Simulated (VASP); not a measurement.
# CaF2 (Fm-3m) in VASP: notebook, part 2 of 2

VASP 6.6.1.

### 3 Single point, PBEsol (13.27 Å³/atom)

This run uses another cell than the first one, of 13.27 Å³/atom.

INCAR reads:

```
SYSTEM = CaF2
ALGO     = Normal         ! electronic algorithm
EDIFF    = 1E-6           ! SCF threshold, eV
ENCUT    = 600            ! plane-wave cutoff, eV
GGA      = PS             ! functional
GGA_COMPAT= .FALSE.      
ISIF     = 2              ! what is computed and relaxed
ISMEAR   = 0              ! smearing method
LASPH    = .TRUE.         ! aspherical terms in the spheres
LCHARG   = .FALSE.        ! write CHGCAR
LREAL    = .FALSE.        ! projectors in reciprocal space
LWAVE    = .FALSE.        ! write WAVECAR
NBANDS   = 19             ! bands
NELM     = 120            ! most SCF steps
PREC     = Accurate       ! precision mode
SIGMA    = 0.05           ! smearing width, eV
```

KPOINTS reads:

```
k-points
0
G
  8 8 8
  0 0 0
```

POSCAR reads:

```
CaF2
1.0
    0.0000000000      2.7102217045      2.7102217045
    2.7102217045      0.0000000000      2.7102217045
    2.7102217045      2.7102217045      0.0000000000
Ca F
1 2
Direct
    0.0000000000      0.0000000000      0.0000000000
    0.2500000000      0.2500000000      0.2500000000
    0.7500000000      0.7500000000      0.7500000000
```

Potentials or basis: VASP PAW PBE potentials, release 64 (Ca_sv, F).

Launch:

```console
$ cat potpaw_PBE.64/Ca_sv/POTCAR potpaw_PBE.64/F/POTCAR > POTCAR
$ mpirun -np 1 vasp_std > vasp.out
```

OUTCAR:

```text
SYSTEM = CaF2
   EDIFF = 1E-6
   ENCUT = 600
   GGA = PS
   ISIF = 2
   ISMEAR = 0
   LASPH = .TRUE.
   LREAL = .FALSE.
   NELM = 120
   PREC = Accurate

 ion  position               nearest neighbor table
   1  0.000  0.000  0.000-   3 2.35   3 2.35   3 2.35   2 2.35   3 2.35   2 2.35   2 2.35   2 2.35

   2  0.250  0.250  0.250-   1 2.35   1 2.35   1 2.35   1 2.35
   3  0.750  0.750  0.750-   1 2.35   1 2.35   1 2.35   1 2.35

  LATTYP: Found a face centered cubic cell.
 ALAT       =     5.4204434090

  Lattice vectors:

 A1 = (   0.0000000000,   2.7102217045,   2.7102217045)
 A2 = (   2.7102217045,   0.0000000000,   2.7102217045)
 A3 = (   2.7102217045,   2.7102217045,   0.0000000000)

Analysis of symmetry for initial positions (statically):
=====================================================================
 Subroutine PRICEL returns:
 Original cell was already a primitive cell.

 Routine SETGRP: Setting up the symmetry group for a
 face centered cubic supercell.

 Subroutine GETGRP returns: Found 48 space group operations
 (whereof 48 operations were pure point group operations)
 out of a pool of 48 trial point group operations.

The static configuration has the point symmetry O_h .

Analysis of symmetry for dynamics (positions and initial velocities):
=====================================================================
 Subroutine PRICEL returns:
 Original cell was already a primitive cell.

 Routine SETGRP: Setting up the symmetry group for a
 face centered cubic supercell.

 Subroutine GETGRP returns: Found 48 space group operations
 (whereof 48 operations were pure point group operations)
 out of a pool of 48 trial point group operations.

The dynamic configuration has the point symmetry O_h .

 Subroutine INISYM returns: Found 48 space group operations
 (whereof 48 operations are pure point group operations),
 and found     1 'primitive' translations

----------------------------------------------------------------------------------------

                                     Primitive cell

  volume of cell :      39.8148

  direct lattice vectors                    reciprocal lattice vectors
     0.000000000  2.710221704  2.710221704    -0.184486752  0.184486752  0.184486752
     2.710221704  0.000000000  2.710221704     0.184486752 -0.184486752  0.184486752
     2.710221704  2.710221704  0.000000000     0.184486752  0.184486752 -0.184486752

  length of vectors
     3.832832292  3.832832292  3.832832292     0.319540428  0.319540428  0.319540428

  position of ions in fractional coordinates (direct lattice)
     0.000000000  0.000000000  0.000000000
     0.250000000  0.250000000  0.250000000
     0.750000000  0.750000000  0.750000000

  ion indices of the primitive-cell ions
   primitive index   ion index
                 1           1
                 2           2
                 3           3

----------------------------------------------------------------------------------------

 KPOINTS: k-points

Automatic generation of k-mesh.
 Grid dimensions read from file:
 generate k-points for:    8    8    8

 Generating k-lattice:

  Cartesian coordinates                     Fractional coordinates (reciprocal lattice)
    -0.023060844  0.023060844  0.023060844     0.125000000  0.000000000  0.000000000
     0.023060844 -0.023060844  0.023060844     0.000000000  0.125000000  0.000000000
     0.023060844  0.023060844 -0.023060844     0.000000000  0.000000000  0.125000000

  Length of vectors
     0.039942554  0.039942554  0.039942554

  Shift w.r.t. Gamma in fractional coordinates (k-lattice)
     0.000000000  0.000000000  0.000000000

 Subroutine IBZKPT returns following result:
 ===========================================

 Found     29 irreducible k-points:

 Following reciprocal coordinates:
            Coordinates               Weight
  0.000000  0.000000  0.000000      1.000000
  0.125000  0.000000  0.000000      8.000000
  0.250000  0.000000  0.000000      8.000000
  0.375000  0.000000  0.000000      8.000000
  0.500000  0.000000  0.000000      4.000000
  0.125000  0.125000  0.000000      6.000000
[... 16 lines left out ...]
  0.500000  0.250000  0.125000     48.000000
 -0.375000  0.250000  0.125000     24.000000
 [... further k-points ...]
   k-points           NKPTS =     29   k-points in BZ     NKDIM =     29   number of bands    NBANDS=     19
   number of dos      NEDOS =    301   number of ions     NIONS =      3
   total plane-waves  NPLWV =  32768
   dimension x,y,z NGX =    32 NGY =   32 NGZ =   32
   dimension x,y,z NGXF=    64 NGYF=   64 NGZF=   64
   ions per type =               1   2
   NGX,Y,Z   is equivalent  to a cutoff of  13.88, 13.88, 13.88 a.u.
   NGXF,Y,Z  is equivalent  to a cutoff of  27.76, 27.76, 27.76 a.u.
 SYSTEM =  CaF2
   PREC   = accura    normal or accurate (medium, high low for compatibility)
   ISTART =      0    job   : 0-new  1-cont  2-samecut
   ICHARG =      2    charge: 1-file 2-atom 10-const
   ISPIN  =      1    spin polarized calculation?
   LNONCOLLINEAR =      F non collinear calculations
   LSORBIT =      F    spin-orbit coupling
   LASPH  =      T    aspherical Exc in radial PAW
   ENCUT  =  600.0 eV  44.10 Ry    6.64 a.u.   7.66  7.66  7.66*2*pi/ulx,y,z
   NELM   =    120;   NELMIN=  2; NELMDL= -5     # of ELM steps
   EDIFF  = 0.1E-05   stopping-criterion for ELM
   LREAL  =      F    real-space projection
   EDIFFG = 0.1E-04   stopping-criterion for IOM
   NSW    =      0    number of steps for IOM
   IBRION =     -1    ionic relax: 0-MD 1-quasi-New 2-CG
   NFREE  =      0    steps in history (QN), initial steepest desc. (CG)
   ISIF   =      2    stress and relaxation
   ISYM   =      2    0-nonsym 1-usesym 2-fastsym
   POTIM  = 0.5000    time-step for ionic-motion
   TEBEG  =    0.0;   TEEND  =   0.0 temperature during run
   PSTRESS=    0.0 pullay stress
   NELECT =      24.0000    total number of electrons
   NUPDOWN=      -1.0000    fix difference up-down
   EMIN   =  10.00;   EMAX   =-10.00  energy-range for DOS
   EFERMI =   0.00;   METHOD = LEGACY
   ISMEAR =     0;   SIGMA  =   0.05  broadening in eV -4-tet -1-fermi 0-gaus
   EFERMI_NEDOS =   21; number of points for ismear=-14 and -15
   IALGO  =     38    algorithm
   IMIX   =      4    mixing-type and parameters
     AMIX     =   0.40;   BMIX     =  1.00
     AMIX_MAG =   1.60;   BMIX_MAG =  1.00
  volume/ion in A,a.u.               =      13.27        89.56
  Fermi-wavevector in a.u.,A,eV,Ry     =   1.382920  2.613340 26.020707  1.912468
  Thomas-Fermi vector in A             =   2.507566
   LORBIT       =      0    0 simple, 1 ext, 2 COOP (PROOUT), +10 PAW based schemes
   GGA     = PS    functional components
   LHFCALC =     F    Hartree Fock is set to
   AEXX    =    0.0000 exact exchange contribution
   IVDW    =     0    specifies the selected vdW correction
   LEPSILON=     F    determine dielectric tensor
   LRPA    =     F    only Hartree local field effects (RPA)
 non-spin polarized calculation
 Gauss-broadening in eV      SIGMA  =   0.05
  energy-cutoff  :      600.00
  volume of cell :       39.81
 maximum number of plane-waves:      1363
   NGX = 15   NGY = 15   NGZ = 15

 number of electron      23.9999987 magnetization

 Free energy of the ion-electron system (eV)
  ---------------------------------------------------
  ext. energy  EPLUGINS =         0.00000000
  ---------------------------------------------------
  free energy    TOTEN  =       -17.90445882 eV

  energy without entropy =      -17.90445882  energy(sigma->0) =      -17.90445882

 E-fermi :  -0.6667     XC(G=0): -10.0164

 val. band max:       -0.9626219111   @ k =   0.5000   0.5000   0.0000
 cond. band min:       6.2633212985   @ k =   0.0000   0.0000   0.0000
 fundamental gap:      7.2259432096
 Fermi energy:        -0.6667270451

 k-point     1 :       0.0000    0.0000    0.0000
  band No.  band energies     occupation
      1     -36.6638      2.00000
      2     -20.8426      2.00000
      3     -20.0168      2.00000
      4     -17.6884      2.00000
      5     -17.6884      2.00000
      6     -17.6884      2.00000
[... 11 lines left out ...]
     18      10.4439      0.00000
     19      15.9795      0.00000
[... 489 lines left out ...]
      3     -20.6631      2.00000
      4     -17.7655      2.00000
      5     -17.5226      2.00000
      6     -17.2513      2.00000
[... 11 lines left out ...]
     18      11.5943      0.00000
     19      13.3619      0.00000

 [... further k-points ...]

------------------------ aborting loop because EDIFF is reached ----------------------------------------

  FORCE on cell =-STRESS in cart. coord.  units (eV):
  Direction    XX          YY          ZZ          XY          YZ          ZX
  --------------------------------------------------------------------------------------
  -------------------------------------------------------------------------------------
  Total        0.0694923      0.0694923      0.0694923      0.0000000      0.0000000     -0.0000000
  in kB        2.7964231      2.7964231      2.7964231      0.0000000      0.0000000     -0.0000000
  external PRESSURE =       2.7964231 kB  Pullay stress =       0.0000000 kB

 VOLUME and BASIS-vectors are now :
 -----------------------------------------------------------------------------
  energy-cutoff  :      600.00
  volume of cell :       39.81
      direct lattice vectors                 reciprocal lattice vectors
     0.000000000  2.710221704  2.710221704    -0.184486752  0.184486752  0.184486752
     2.710221704  0.000000000  2.710221704     0.184486752 -0.184486752  0.184486752
     2.710221704  2.710221704  0.000000000     0.184486752  0.184486752 -0.184486752

 POSITION                                       TOTAL-FORCE (eV/Angst)
 -----------------------------------------------------------------------------------
      0.00000      0.00000      0.00000         0.000000      0.000000      0.000000
      1.35511      1.35511      1.35511        -0.000000     -0.000000     -0.000000
      4.06533      4.06533      4.06533         0.000000      0.000000      0.000000
 -----------------------------------------------------------------------------------
    total drift:                                0.000000     -0.000000      0.000000

  FREE ENERGIE OF THE ION-ELECTRON SYSTEM (eV)
  ---------------------------------------------------
  free  energy   TOTEN  =       -17.9044588210 eV

  energy  without entropy=      -17.9044588210  energy(sigma->0) =      -17.90445882
```

Wall time 12 s (1 thread of Intel Xeon Platinum 8488C (Sapphire Rapids), shared host); peak memory 0.19 GiB.

Results:

| Item | Value |
| --- | --- |
| Free energy | -17.9045 eV |
| Pressure | 0.3 GPa |
| Band gap on the k mesh | 7.23 eV (least direct gap 7.49 eV) |

Caveat: the PAW data sets were made with another functional, which shifts forces and pressure a little.

### 4 Single point, PBE+D3(BJ) (13.36 Å³/atom)

This run uses another cell than the first one, of 13.36 Å³/atom.

INCAR reads:

```
SYSTEM = CaF2
  ALGO = Normal
  EDIFF = 1E-6
  ENCUT = 600
  GGA = PE
  GGA_COMPAT = .False.
  ISIF = 2
  ISMEAR = 0
  IVDW = 12
  LASPH = .True.
  LCHARG = .False.
  LREAL = .False.
  LWAVE = .False.
  NBANDS = 19
  NELM = 120
  PREC = Accurate
  SIGMA = 0.05
```

KPOINTS reads:

```
k-points
0
Gamma
  8 8 8
  0 0 0
```

POSCAR reads:

```
CaF2
1.0
    0.0000000000      2.7165300716      2.7165300716
    2.7165300716      0.0000000000      2.7165300716
    2.7165300716      2.7165300716      0.0000000000
Ca F
1 2
Direct
    0.0000000000      0.0000000000      0.0000000000
    0.2500000000      0.2500000000      0.2500000000
    0.7500000000      0.7500000000      0.7500000000
```

Launch:

```console
$ cat potpaw_PBE.64/Ca_sv/POTCAR potpaw_PBE.64/F/POTCAR > POTCAR
$ mpirun -np 1 vasp_std > vasp.out
```

Run time: 12 s. Hardware: 1 thread of Intel Xeon Platinum 8488C (Sapphire Rapids), shared host; peak memory 0.19 GiB.

It converged, with:

* Free energy: -17.7966 eV
* Pressure: 2.0 GPa
* Band gap on the k mesh: 7.38 eV (least direct gap 7.63 eV)
* Dispersion energy per atom: -0.159 eV

Levels at points of the mesh, in eV from the valence-band top:
```tsv
k point	band 9	band 10	band 11	band 12	band 13	band 14	band 15	band 16
(0.00, 0.00, 0.00)	-2.16	-0.26	-0.26	-0.26	7.38	9.23	9.23	11.35
(0.50, 0.00, 0.00)	-1.31	-1.26	-0.85	-0.85	9.45	9.45	9.85	10.82
(0.50, 0.50, 0.00)	-1.67	-0.38	-0.38	0.00	8.16	9.61	10.17	10.98
```

A k mesh can miss the band edges.

### 5 Single point, PBE+D3(BJ) (13.09 Å³/atom)

This run uses another cell than the first one, of 13.09 Å³/atom.

INCAR reads:

```
PREC     = Accurate       # precision mode
ENCUT    = 600            # plane-wave cutoff, eV
EDIFF    = 1E-6           # SCF threshold, eV
ISMEAR   = 0              # smearing method
SIGMA    = 0.05           # smearing width, eV
LREAL    = False          # projectors in reciprocal space
LASPH    = True           # aspherical terms in the spheres
NELM     = 120            # most SCF steps
ALGO     = Normal         # electronic algorithm
ISIF     = 2              # what is computed and relaxed
LWAVE    = False          # write WAVECAR
LCHARG   = True           # write CHGCAR
GGA      = PE             # functional
IVDW     = 12             # dispersion correction
LELF     = True           # ELF
LVHAR    = True         
NBANDS   = 19             # bands
GGA_COMPAT= False
```

KPOINTS reads:

```
regular mesh
0
Gamma
  8 8 8
```

POSCAR reads:

```
CaF2
1.0
    0.0000000000      2.6979231173      2.6979231173
    2.6979231173      0.0000000000      2.6979231173
    2.6979231173      2.6979231173      0.0000000000
Ca F
1 2
Direct
    0.0000000000      0.0000000000      0.0000000000
    0.2500000000      0.2500000000      0.2500000000
    0.7500000000      0.7500000000      0.7500000000
```

Launch:

```console
$ cat potpaw_PBE.64/Ca_sv/POTCAR potpaw_PBE.64/F/POTCAR > POTCAR
$ mpirun -np 1 vasp_std > vasp.out
```

It took 16 s on 1 thread of Intel Xeon Platinum 8488C (Sapphire Rapids), shared host; peak memory 0.19 GiB.

The run converged. Its results:

| Item | Value |
| --- | --- |
| Free energy | -17.7796 eV |
| Pressure | 3.9 GPa |
| Band gap on the k mesh | 7.50 eV (least direct gap 7.76 eV) |
| Dispersion energy per atom | -0.162 eV |

Levels at points of the mesh, in eV from the valence-band top:
| k point | band 10 | band 11 | band 12 | band 13 | band 14 | band 15 |
| --- | --- | --- | --- | --- | --- | --- |
| (0.00, 0.00, 0.00) | -0.26 | -0.26 | -0.26 | 7.50 | 9.31 | 9.31 |
| (0.50, 0.00, 0.00) | -1.28 | -0.86 | -0.86 | 9.55 | 9.55 | 9.99 |
| (0.50, 0.50, 0.00) | -0.39 | -0.39 | 0.00 | 8.22 | 9.73 | 10.28 |

Caveat: the cell stands under pressure. A k mesh can miss the band edges.

### 6 Single point, PBE

This run uses another cell than the first one, of 13.58 Å³/atom.

INCAR reads:

```
SYSTEM = CaF2
PREC     = Accurate       ! precision mode
ENCUT    = 600            ! plane-wave cutoff, eV
EDIFF    = 1E-6           ! SCF threshold, eV
ISMEAR   = 0              ! smearing method
SIGMA    = 0.05           ! smearing width, eV
LREAL    = .False.        ! projectors in reciprocal space
LASPH    = .True.         ! aspherical terms in the spheres
NELM     = 120            ! most SCF steps
ALGO     = Normal         ! electronic algorithm
ISIF     = 2              ! what is computed and relaxed
LWAVE    = .False.        ! write WAVECAR
LCHARG   = .True.         ! write CHGCAR
GGA      = PE             ! functional
LELF     = .True.         ! ELF
LVHAR    = .True.       
NBANDS   = 19             ! bands
GGA_COMPAT= .False.
```

KPOINTS reads:

```
Automatic mesh
0
Gamma
  8 8 8
  0 0 0
```

POSCAR reads:

```
CaF2
1.0
    0.0000000000      2.7312487411      2.7312487411
    2.7312487411      0.0000000000      2.7312487411
    2.7312487411      2.7312487411      0.0000000000
Ca F
1 2
Direct
    0.0000000000      0.0000000000      0.0000000000
    0.2500000000      0.2500000000      0.2500000000
    0.7500000000      0.7500000000      0.7500000000
```

Potentials or basis: VASP PAW PBE potentials, release 64 (Ca_sv, F).

Launch:

```console
$ cat potpaw_PBE.64/Ca_sv/POTCAR potpaw_PBE.64/F/POTCAR > POTCAR
$ mpirun -np 1 vasp_std > vasp.out
```

It took 16 s on 1 thread of Intel Xeon Platinum 8488C (Sapphire Rapids), shared host; peak memory 0.18 GiB.

Results (log left out):

| Quantity | Value |
| --- | --- |
| Free energy | -17.3335 eV |
| Pressure | 2.4 GPa |
| Band gap on the k mesh | 7.28 eV (least direct gap 7.53 eV) |

Levels at points of the mesh, in eV from the valence-band top:
```tsv
k point	band 8	band 9	band 10	band 11	band 12	band 13	band 14	band 15	band 16	band 17
(0.00, 0.00, 0.00)	-2.11	-2.11	-0.26	-0.26	-0.26	7.28	9.17	9.17	11.23	11.23
(0.50, 0.00, 0.00)	-1.51	-1.29	-1.24	-0.83	-0.83	9.38	9.38	9.75	10.73	10.95
(0.50, 0.50, 0.00)	-1.65	-1.65	-0.36	-0.36	0.00	8.12	9.52	10.08	10.87	10.87
```

### 7 Summary

```tsv
level	cell	gap on the mesh (eV)	pressure (GPa)
PBEsol	a = 3.846 Å, angles 60.0°, 3 atoms	7.17	-0.6
PBEsol	a = 3.833 Å, angles 60.0°, 3 atoms	7.23	0.3
PBE+D3(BJ)	a = 3.842 Å, angles 60.0°, 3 atoms	7.38	2.0
PBE+D3(BJ)	a = 3.815 Å, angles 60.0°, 3 atoms	7.50	3.9
PBE	a = 3.863 Å, angles 60.0°, 3 atoms	7.28	2.4
```

Alike in all rows: task single point; potentials or basis VASP PAW PBE potentials, release 64 (Ca_sv, F); no spin polarisation; k mesh 8 × 8 × 8; cutoff (eV) 600; smearing gaussian 0.05 eV.

Caveats: the PAW data sets were made with another functional, which shifts forces and pressure a little (at least some runs); the cell stands under pressure (at least some runs).

Total energies depend on the potentials used, so only differences within one code and one set of settings carry meaning.
